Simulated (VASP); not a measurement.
# Sb (R-3m) in VASP: further runs, part 2 of 2

VASP 6.6.1. Earlier steps stand in the parts before.

## 4. Relaxation of cell and atoms, PBE+D3(BJ), target pressure 6.5 GPa, at which the enthalpy is minimised

INCAR reads:

```
SYSTEM = Sb
  ALGO = Normal
  EDIFF = 1E-6
  EDIFFG = -0.05
  ENCUT = 600
  GGA = PE
  IBRION = 2
  ISIF = 3
  ISMEAR = 0
  IVDW = 12
  LASPH = .TRUE.
  LCHARG = .FALSE.
  LREAL = .FALSE.
  LWAVE = .FALSE.
  NELM = 60
  NSW = 80
  PREC = Accurate
  PSTRESS = 65.0
  SIGMA = 0.1
```

KPOINTS reads:

```
k-points
0
G
  6 6 6
  0 0 0
```

POSCAR reads:

```
Sb
1.0
    2.0986879214      1.2116780364      3.5144980268
   -2.0986879214      1.2116780364      3.5144980268
    0.0000000000     -2.4233560727      3.5144980268
Sb
2
Direct
    0.2400150405      0.2400150405      0.2400150405
    0.7599849595      0.7599849595      0.7599849595
```

Command:

```
$ cat potpaw_PBE.64/Sb/POTCAR > POTCAR
$ mpirun -np 1 vasp_std > vasp.out
```

Run time: 8.7 s. Hardware: 1 thread of Intel Xeon 6975P-C (Granite Rapids), shared host; peak memory 0.2 GiB.

Results (log left out):

```
Free energy                  : -9.0985 eV
Pressure after relaxing      : 6.7 GPa
Largest force after relaxing : 0.041 eV/Å
Band gap on the k mesh       : zero (bands 5 and 6 overlap by 0.67 eV)
Dispersion energy per atom   : -0.534 eV
```

Forces on the atoms (eV/Å):
```
Sb   0.000  0.000  0.041
Sb   0.000  0.000 -0.041
```

Final structure:
```cif
data_structure
_symmetry_space_group_name_H-M 'P 1'
_symmetry_Int_Tables_number 1
_cell_length_a 4.2690
_cell_length_b 4.2690
_cell_length_c 4.2690
_cell_angle_alpha 58.893
_cell_angle_beta 58.893
_cell_angle_gamma 58.893
_cell_volume 53.62
loop_
_atom_site_label
_atom_site_type_symbol
_atom_site_fract_x
_atom_site_fract_y
_atom_site_fract_z
_atom_site_occupancy
Sb1 Sb 0.24002 0.24002 0.24002 1
Sb2 Sb 0.75999 0.75999 0.75999 1
```

Levels at points of the mesh, in eV from the Fermi level:
```
           k point  band 1  band 2  band 3  band 4  band 5  band 6  band 7  band 8  band 9
(0.00, 0.00, 0.00)  -13.53   -4.03   -2.15   -2.00   -2.00    2.82    3.17    3.17    4.71
(0.50, 0.00, 0.00)  -10.74  -10.28   -1.66   -1.50   -0.52   -0.13    0.02    0.31    8.41
(0.50, 0.50, 0.00)  -10.70   -7.82   -6.32   -4.26   -4.19    1.41    5.72    5.93    8.24
(0.50, 0.50, 0.50)  -11.25   -9.88   -1.27   -1.27   -0.38   -0.38   -0.14    0.88    8.03
```

Caveat: the relaxation stopped at its first step, so nothing moved; the cell is relaxed towards a set pressure, so the run minimises the enthalpy, not the energy; spin-orbit coupling is left out, which moves the levels of the heavy elements; the relaxation stopped at a loose force limit of 0.05 eV/Å, so its end isn't a converged minimum.

## 5. Relaxation of cell and atoms, PBE+D3(BJ), target pressure 6.5 GPa, at which the enthalpy is minimised

This run uses another cell than the first one, of 30.21 Å³/atom.

INCAR reads:

```
SYSTEM = Sb
PREC = Accurate
ENCUT = 600
EDIFF = 1E-6
ISMEAR = 0
SIGMA = 0.1
LREAL = .FALSE.
LASPH = .TRUE.
NELM = 60
ALGO = Normal
ISIF = 3
LWAVE = .FALSE.
LCHARG = .FALSE.
GGA = PE
IVDW = 12
IBRION = 2
NSW = 80
EDIFFG = -0.05
PSTRESS = 65.0
```

KPOINTS reads:

```
regular mesh
0
G
  6 6 6
  0 0 0
```

POSCAR reads:

```
Sb
1.0
    2.1542000000      1.2437279499      3.7580000000
   -2.1542000000      1.2437279499      3.7580000000
    0.0000000000     -2.4874558998      3.7580000000
Sb
2
Direct
    0.2334900000      0.2334900000      0.2334900000
    0.7665100000      0.7665100000      0.7665100000
```

Command:

```
$ cat potpaw_PBE.64/Sb/POTCAR > POTCAR
$ mpirun -np 1 vasp_std > vasp.out
```

Run time: 57 s. Hardware: 1 thread of Intel Xeon 6975P-C (Granite Rapids), shared host; peak memory 0.21 GiB.

It converged, with:

```
Free energy                                                : -9.1026 eV
Relaxed volume                                             : 26.86 Å³/atom
Relaxed cell                                               : a = 4.280 Å, b = 4.280 Å, c = 4.280 Å, α = 58.64°, β = 58.64°, γ = 58.64°
Space group after relaxing (to 0.1 Å)                      : R-3m (No. 166)
Energy change on relaxing (the run minimises the enthalpy) : +55.8 meV/atom
Ionic steps                                                : 9
Pressure after relaxing                                    : 6.5 GPa
Largest force after relaxing                               : 0.004 eV/Å
Band gap on the k mesh                                     : zero (bands 5 and 6 overlap by 0.65 eV)
Dispersion energy per atom                                 : -0.533 eV
```

Forces in eV/Å, atoms in the order of the input:
```
Sb   0.000  0.000 -0.004
Sb   0.000  0.000  0.004
```

Stress tensor (GPa, compression positive):
```
6.54 0.00 0.00
0.00 6.54 0.00
0.00 0.00 6.31
```

The path:
| step | energy change (eV) | largest force (eV/Å) | pressure (GPa) | volume (Å³) |
| --- | --- | --- | --- | --- |
| 1 | 0.0000 | 0.1098 | 0.23 | 60.41 |
| 2 | 0.3926 | 1.1999 | 15.32 | 50.66 |
| 3 | 0.0989 | 0.6410 | 6.51 | 55.18 |
| 4 | 0.0989 | 0.3484 | 6.66 | 54.44 |
| 5 | 0.1199 | 0.0942 | 7.02 | 53.56 |
| 6 | 0.1288 | 0.0312 | 7.18 | 53.33 |
| 7 | 0.0887 | 0.0670 | 5.41 | 54.34 |
| 8 | 0.1111 | 0.0097 | 6.43 | 53.74 |
| 9 | 0.1116 | 0.0045 | 6.47 | 53.72 |

Final structure:
```
CELL_PARAMETERS angstrom
2.09595 1.21010 3.52995
-2.09595 1.21010 3.52995
0.00000 -2.42020 3.52995
ATOMIC_POSITIONS crystal
Sb 0.24036 0.24036 0.24036
Sb 0.75964 0.75964 0.75964
```

Levels at points of the mesh, in eV from the Fermi level:
| k point | band 3 | band 4 | band 5 | band 6 | band 7 | band 8 |
| --- | --- | --- | --- | --- | --- | --- |
| (0.00, 0.00, 0.00) | -2.21 | -1.97 | -1.97 | 2.84 | 3.16 | 3.16 |
| (0.50, 0.00, 0.00) | -1.63 | -1.52 | -0.55 | -0.15 | 0.02 | 0.27 |
| (0.50, 0.50, 0.00) | -6.32 | -4.29 | -4.16 | 1.42 | 5.69 | 5.91 |
| (0.50, 0.50, 0.50) | -1.22 | -1.22 | -0.36 | -0.36 | -0.09 | 0.90 |

Caveat: the cell is relaxed towards a set pressure, so the run minimises the enthalpy, not the energy; spin-orbit coupling is left out, which moves the levels of the heavy elements.

## 6. Summary

```tsv
task	cell	cutoff (eV)	gap on the mesh (eV)	pressure (GPa)	largest force (eV/Å)
single point	a = 4.269 Å, angles 58.9°, 2 atoms, atomic positions A	520	none	6.7	0.04
relaxation of cell and atoms	relaxed to 6.5 GPa from a = 4.269 Å, angles 58.9°, 2 atoms, atomic positions A	600	none	6.7	0.04
relaxation of cell and atoms	relaxed to 6.5 GPa from a = 4.507 Å, angles 57.1°, 2 atoms, atomic positions B	600	none	6.5	-
```

Alike in all rows: level PBE+D3(BJ); potentials or basis VASP PAW PBE potentials, release 64 (Sb); no spin polarisation; k mesh 6 × 6 × 6; smearing gaussian 0.1 eV.

Caveats: spin-orbit coupling is left out, which moves the levels of the heavy elements; the cell is relaxed towards a set pressure, so the run minimises the enthalpy, not the energy (at least some runs); the cell stands under pressure (at least some runs); the relaxation stopped at its first step, so nothing moved (at least some runs); the relaxation stopped at a loose force limit of 0.05 eV/Å, so its end isn't a converged minimum (at least some runs).

Absolute energies hang on the potentials; compare differences alone.
